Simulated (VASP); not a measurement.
# P2W3 (an interface model) in VASP: single point with PBEsol+D3(BJ)

Aim: the single point of P2W3 (an interface model) with PBEsol+D3(BJ).

Program: VASP 6.6.1. These are calculated values, not measurements. Logs are shortened: lines on timing, memory, paths and dates and some standing lists are left out, and cuts for length are marked.

### Step 1. The cell of the first run

The cell holds layers of an interface, 10 atoms: a = 3.181 Å, b = 4.434 Å, c = 23.426 Å, α = 90.00°, β = 90.00°, γ = 90.00°.

### Step 2. Single point, PBEsol+D3(BJ)

File INCAR:

```
SYSTEM = P2W3
  PREC = Accurate
  ENCUT = 400
  EDIFF = 1E-6
  ISMEAR = 1
  SIGMA = 0.1
  LREAL = .FALSE.
  LASPH = .TRUE.
  NELM = 120
  ALGO = Normal
  ISIF = 2
  LWAVE = .FALSE.
  LCHARG = .TRUE.
  LDIPOL = .TRUE.
  IDIPOL = 3
  DIPOL = 0.5 0.5 0.487
  GGA = PS
  IVDW = 12
  LELF = .TRUE.
  LVHAR = .TRUE.
  LVACPOTAV = .TRUE.
  NBANDS = 63
  GGA_COMPAT = .FALSE.
  NELMDL = -8
```

File KPOINTS:

```
Automatic mesh
0
G
  7 5 1
  0 0 0
```

File POSCAR:

```
P2W3
1.0
    3.1806759268      0.0000000000      0.0000000000
    0.0000000000      4.4336694738      0.0000000000
    0.0000000000      0.0000000000     23.4263282397
W P
6 4
Direct
    0.0000000000      0.0000000000      0.2988090975
    0.5000000000      0.5000000000      0.2988090975
    0.5000000000      0.9997102257      0.3902202245
    1.0000000000      0.5002897743      0.3902202245
    0.0000000000      1.0053381847      0.4833987943
    0.5000000000      0.4946618153      0.4833987943
    0.5000000000      0.5841633103      0.5859172708
    0.0000000000      0.9158366897      0.5859172708
    0.0000000000      0.0826148943      0.6771504519
    0.5000000000      0.4173851057      0.6771504519
```

Potentials or basis: VASP PAW PBE potentials, release 64 (W_sv, P).

On the command line:

```sh
cat potpaw_PBE.64/W_sv/POTCAR potpaw_PBE.64/P/POTCAR > POTCAR
mpirun -np 1 vasp_std > vasp.out
```

OUTCAR:

```text
SYSTEM = P2W3
   PREC = Accurate
   ENCUT = 400
   EDIFF = 1E-6
   ISMEAR = 1
   LREAL = .FALSE.
   LASPH = .TRUE.
   NELM = 120
   ISIF = 2
   GGA = PS
   IVDW = 12
   NELMDL = -8
 IVDW          = 12

 ion  position               nearest neighbor table
   1  0.000  0.000  0.299-   3 2.67   3 2.67   2 2.73   2 2.73   2 2.73   2 2.73   4 3.08   4 3.08

   2  0.500  0.500  0.299-   4 2.67   4 2.67   1 2.73   1 2.73   1 2.73   1 2.73   3 3.08   3 3.08

   3  0.500  1.000  0.390-   1 2.67   1 2.67   5 2.70   5 2.70   4 2.73   4 2.73   4 2.73   4 2.73
                             2 3.08   2 3.08   6 3.10   6 3.13
   4  0.000  0.500  0.390-   2 2.67   2 2.67   6 2.70   6 2.70   3 2.73   3 2.73   3 2.73   3 2.73
                             1 3.08   1 3.08   5 3.10   5 3.13
   5  0.000  0.005  0.483-   8 2.43   6 2.69   6 2.69   3 2.70   3 2.70   6 2.77   6 2.77   4 3.10
                             4 3.13
   6  0.500  0.495  0.483-   7 2.43   5 2.69   5 2.69   4 2.70   4 2.70   5 2.77   5 2.77   3 3.10
                             3 3.13
   7  0.500  0.584  0.586-   8 2.17   8 2.17  10 2.26   6 2.43
   8  0.000  0.916  0.586-   7 2.17   7 2.17   9 2.26   5 2.43
   9  0.000  0.083  0.677-  10 2.18  10 2.18   8 2.26
  10  0.500  0.417  0.677-   9 2.18   9 2.18   7 2.26

  LATTYP: Found a simple orthorhombic cell.
 ALAT       =     3.1806759268
 B/A-ratio  =     1.3939393940
 C/A-ratio  =     7.3652043713

  Lattice vectors:

 A1 = (   3.1806759268,   0.0000000000,   0.0000000000)
 A2 = (   0.0000000000,   4.4336694738,   0.0000000000)
 A3 = (   0.0000000000,   0.0000000000,  23.4263282397)

Analysis of symmetry for initial positions (statically):
=====================================================================
 Subroutine PRICEL returns:
 Original cell was already a primitive cell.

 Routine SETGRP: Setting up the symmetry group for a
 simple orthorhombic supercell.

 Subroutine GETGRP returns: Found  4 space group operations
 (whereof  2 operations were pure point group operations)
 out of a pool of  8 trial point group operations.

The static configuration has the point symmetry C_1h.
 The point group associated with its full space group is C_2v.

Analysis of symmetry for dynamics (positions and initial velocities):
=====================================================================
 Subroutine PRICEL returns:
 Original cell was already a primitive cell.

 Routine SETGRP: Setting up the symmetry group for a
 simple orthorhombic supercell.

 Subroutine GETGRP returns: Found  4 space group operations
 (whereof  2 operations were pure point group operations)
 out of a pool of  8 trial point group operations.

The dynamic configuration has the point symmetry C_1h.
 The point group associated with its full space group is C_2v.

 Subroutine INISYM returns: Found  4 space group operations
 (whereof  2 operations are pure point group operations),
 and found     1 'primitive' translations

----------------------------------------------------------------------------------------

                                     Primitive cell

  volume of cell :     330.3596

  direct lattice vectors                    reciprocal lattice vectors
     3.180675927  0.000000000  0.000000000     0.314398582  0.000000000  0.000000000
     0.000000000  4.433669474  0.000000000     0.000000000  0.225546809  0.000000000
     0.000000000  0.000000000 23.426328240     0.000000000  0.000000000  0.042687014

  length of vectors
     3.180675927  4.433669474 23.426328240     0.314398582  0.225546809  0.042687014

  position of ions in fractional coordinates (direct lattice)
     0.000000000  0.000000000  0.298809097
     0.500000000  0.500000000  0.298809097
     0.500000000  0.999710226  0.390220224
     0.000000000  0.500289774  0.390220224
     0.000000000  0.005338185  0.483398794
     0.500000000  0.494661815  0.483398794
     0.500000000  0.584163310  0.585917271
     0.000000000  0.915836690  0.585917271
     0.000000000  0.082614894  0.677150452
     0.500000000  0.417385106  0.677150452

  ion indices of the primitive-cell ions
   primitive index   ion index
                 1           1
                 2           2
                 3           3
                 4           4
                 5           5
                 6           6
                 7           7
                 8           8
                 9           9
                10          10

----------------------------------------------------------------------------------------

 KPOINTS: Automatic mesh

Automatic generation of k-mesh.
 Grid dimensions read from file:
 generate k-points for:    7    5    1

 Generating k-lattice:

  Cartesian coordinates                     Fractional coordinates (reciprocal lattice)
     0.044914083  0.000000000  0.000000000     0.142857143  0.000000000  0.000000000
     0.000000000  0.045109362  0.000000000     0.000000000  0.200000000  0.000000000
     0.000000000  0.000000000  0.042687014     0.000000000  0.000000000  1.000000000

  Length of vectors
     0.044914083  0.045109362  0.042687014

  Shift w.r.t. Gamma in fractional coordinates (k-lattice)
     0.000000000  0.000000000  0.000000000

 Subroutine IBZKPT returns following result:
 ===========================================

 Found     12 irreducible k-points:

 Following reciprocal coordinates:
            Coordinates               Weight
  0.000000  0.000000  0.000000      1.000000
  0.142857  0.000000  0.000000      2.000000
  0.285714  0.000000  0.000000      2.000000
  0.428571  0.000000  0.000000      2.000000
  0.000000  0.200000  0.000000      2.000000
  0.142857  0.200000  0.000000      4.000000
  0.285714  0.200000  0.000000      4.000000
  0.428571  0.200000  0.000000      4.000000
  0.000000  0.400000  0.000000      2.000000
  0.142857  0.400000  0.000000      4.000000
  0.285714  0.400000  0.000000      4.000000
  0.428571  0.400000  0.000000      4.000000
   k-points           NKPTS =     12   k-points in BZ     NKDIM =     12   number of bands    NBANDS=     63
   number of dos      NEDOS =    301   number of ions     NIONS =     10
   total plane-waves  NPLWV = 115200
   dimension x,y,z NGX =    24 NGY =   30 NGZ =  160
   dimension x,y,z NGXF=    48 NGYF=   60 NGZF=  320
   ions per type =               6   4
   NGX,Y,Z   is equivalent  to a cutoff of  12.54, 11.25, 11.35 a.u.
   NGXF,Y,Z  is equivalent  to a cutoff of  25.09, 22.50, 22.71 a.u.
 SYSTEM =  P2W3
   PREC   = accura    normal or accurate (medium, high low for compatibility)
   ISTART =      0    job   : 0-new  1-cont  2-samecut
   ICHARG =      2    charge: 1-file 2-atom 10-const
   ISPIN  =      1    spin polarized calculation?
   LNONCOLLINEAR =      F non collinear calculations
   LSORBIT =      F    spin-orbit coupling
   LASPH  =      T    aspherical Exc in radial PAW
   ENCUT  =  400.0 eV  29.40 Ry    5.42 a.u.   5.19  7.23 38.20*2*pi/ulx,y,z
   NELM   =    120;   NELMIN=  2; NELMDL= -8     # of ELM steps
   EDIFF  = 0.1E-05   stopping-criterion for ELM
   LREAL  =      F    real-space projection
   EDIFFG = 0.1E-04   stopping-criterion for IOM
   NSW    =      0    number of steps for IOM
   IBRION =     -1    ionic relax: 0-MD 1-quasi-New 2-CG
   NFREE  =      0    steps in history (QN), initial steepest desc. (CG)
   ISIF   =      2    stress and relaxation
   ISYM   =      2    0-nonsym 1-usesym 2-fastsym
   POTIM  = 0.5000    time-step for ionic-motion
   TEBEG  =    0.0;   TEEND  =   0.0 temperature during run
   PSTRESS=    0.0 pullay stress
   NELECT =     104.0000    total number of electrons
   NUPDOWN=      -1.0000    fix difference up-down
   EMIN   =  10.00;   EMAX   =-10.00  energy-range for DOS
   EFERMI =   0.00;   METHOD = LEGACY
   ISMEAR =     1;   SIGMA  =   0.10  broadening in eV -4-tet -1-fermi 0-gaus
   EFERMI_NEDOS =   21; number of points for ismear=-14 and -15
   IALGO  =     38    algorithm
   IMIX   =      4    mixing-type and parameters
     AMIX     =   0.40;   BMIX     =  1.00
     AMIX_MAG =   1.60;   BMIX_MAG =  1.00
  volume/ion in A,a.u.               =      33.04       222.94
  Fermi-wavevector in a.u.,A,eV,Ry     =   1.113671  2.104533 16.874808  1.240263
  Thomas-Fermi vector in A             =   2.250258
   LORBIT       =      0    0 simple, 1 ext, 2 COOP (PROOUT), +10 PAW based schemes
   GGA     = PS    functional components
   LHFCALC =     F    Hartree Fock is set to
   AEXX    =    0.0000 exact exchange contribution
   IVDW    =    12    specifies the selected vdW correction
   LEPSILON=     F    determine dielectric tensor
   LRPA    =     F    only Hartree local field effects (RPA)
 non-spin polarized calculation
 Methfessel and Paxton  Order N= 1 SIGMA  =   0.10
  energy-cutoff  :      400.00
  volume of cell :      330.36
 maximum number of plane-waves:      6040
 NGX is ok and might be reduce to    24
   NGX = 11   NGY = 15   NGZ = 77

 dipolmoment           0.000000      0.000000      0.185972 electrons x Angstroem

 number of electron     103.9999992 magnetization

 dipolmoment           0.000000      0.000000     -0.038932 electrons x Angstroem

 Free energy of the ion-electron system (eV)
  ---------------------------------------------------
  ext. energy  EPLUGINS =         0.00000000
  ---------------------------------------------------
  free energy    TOTEN  =      -101.52673374 eV

  energy without entropy =     -101.53107452  energy(sigma->0) =     -101.52818067

 E-fermi :   2.4954     XC(G=0):  -6.7898

 val. band max:        2.4539105654   @ k =   0.0000   0.2000   0.0000
 cond. band min:       2.5212180840   @ k =   0.4286   0.2000   0.0000
 fundamental gap:      0.0673075187
 Fermi energy:         2.4953562689

 k-point     1 :       0.0000    0.0000    0.0000
  band No.  band energies     occupation
      1     -71.5314      2.00000
      2     -71.4369      2.00000
      3     -71.3920      2.00000
      4     -71.3225      2.00000
      5     -71.2877      2.00000
      6     -71.1660      2.00000
[... 55 lines left out ...]
     62       4.9140      0.00000
     63       5.1315      0.00000

 k-point     2 :       0.1429    0.0000    0.0000
  band No.  band energies     occupation
      1     -71.5191      2.00000
      2     -71.4323      2.00000
      3     -71.3921      2.00000
      4     -71.3306      2.00000
      5     -71.2814      2.00000
      6     -71.1718      2.00000
[... 55 lines left out ...]
     62       4.9513      0.00000
     63       5.4595      0.00000

 k-point     3 :       0.2857    0.0000    0.0000
  band No.  band energies     occupation
      1     -71.4857      2.00000
      2     -71.4208      2.00000
      3     -71.3935      2.00000
      4     -71.3546      2.00000
      5     -71.2640      2.00000
      6     -71.1882      2.00000
[... 583 lines left out ...]
     62       5.0022      0.00000
     63       5.2152      0.00000

 k-point    12 :       0.4286    0.4000    0.0000
  band No.  band energies     occupation
      1     -71.4259      2.00000
      2     -71.4132      2.00000
      3     -71.4021      2.00000
      4     -71.3973      2.00000
      5     -71.2306      2.00000
      6     -71.2210      2.00000
[... 55 lines left out ...]
     62       5.2086      0.00000
     63       5.5041      0.00000

------------------------ aborting loop because EDIFF is reached ----------------------------------------

 Edisp (eV)   -4.39948

 E8    (eV) :    -3.1139

  FORCE on cell =-STRESS in cart. coord.  units (eV):
  Direction    XX          YY          ZZ          XY          YZ          ZX
  --------------------------------------------------------------------------------------
  -------------------------------------------------------------------------------------
  Total      -7.36495    -6.00352     0.31439     0.00000     0.00000     0.00000
  in kB     -35.71853   -29.11586     1.52474     0.00000     0.00000     0.00000
  external pressure =      -21.10 kB  Pullay stress =        0.00 kB

 VOLUME and BASIS-vectors are now :
 -----------------------------------------------------------------------------
  energy-cutoff  :      400.00
  volume of cell :      330.36
      direct lattice vectors                 reciprocal lattice vectors
     3.180675927  0.000000000  0.000000000     0.314398582  0.000000000  0.000000000
     0.000000000  4.433669474  0.000000000     0.000000000  0.225546809  0.000000000
     0.000000000  0.000000000 23.426328240     0.000000000  0.000000000  0.042687014

 POSITION                                       TOTAL-FORCE (eV/Angst)
 -----------------------------------------------------------------------------------
      0.00000      0.00000      7.00000         0.000000      0.012078     -0.044175
      1.59034      2.21683      7.00000         0.000000     -0.012078     -0.044175
      1.59034      4.43238      9.14143         0.000000     -0.000164      0.007210
      0.00000      2.21812      9.14143         0.000000      0.000164      0.007210
      0.00000      0.02367     11.32426         0.000000     -0.004835      0.009136
      1.59034      2.19317     11.32426         0.000000      0.004835      0.009136
      1.59034      2.58999     13.72589         0.000000      0.022938      0.033748
      0.00000      4.06052     13.72589         0.000000     -0.022938      0.033748
      0.00000      0.36629     15.86315         0.000000      0.028009     -0.005920
      1.59034      1.85055     15.86315         0.000000     -0.028009     -0.005920
 -----------------------------------------------------------------------------------
    total drift:                                0.000000      0.000000      0.001028

  FREE ENERGIE OF THE ION-ELECTRON SYSTEM (eV)
  ---------------------------------------------------
  free  energy   TOTEN  =      -105.9262100277 eV

  energy  without entropy=     -105.9305508137  energy(sigma->0) =     -105.92765696

 vacuum level on the upper side and lower side of the slab         6.923         7.423
```

It took 5.6 min on 1 thread of Intel Xeon (Emerald Rapids), shared host; peak memory 0.39 GiB.

What came out:

- Free energy: -105.9262 eV
- Largest force: 0.046 eV/Å
- Band gap on the k mesh: zero (bands 52 and 53 overlap by 1.10 eV)
- Dispersion energy per atom: -0.440 eV

Forces in eV/Å, atoms in the order of the input:
```
W    0.000  0.012 -0.044
W    0.000 -0.012 -0.044
W    0.000  0.000  0.007
W    0.000  0.000  0.007
W    0.000 -0.005  0.009
W    0.000  0.005  0.009
P    0.000  0.023  0.034
P    0.000 -0.023  0.034
P    0.000  0.028 -0.006
P    0.000 -0.028 -0.006
```

Caveat: the PAW data sets were made with another functional, which shifts forces and pressure a little; spin-orbit coupling is left out, which moves the levels of the heavy elements.

The gap in the log of VASP goes by the Fermi energy; the results here count the filled bands.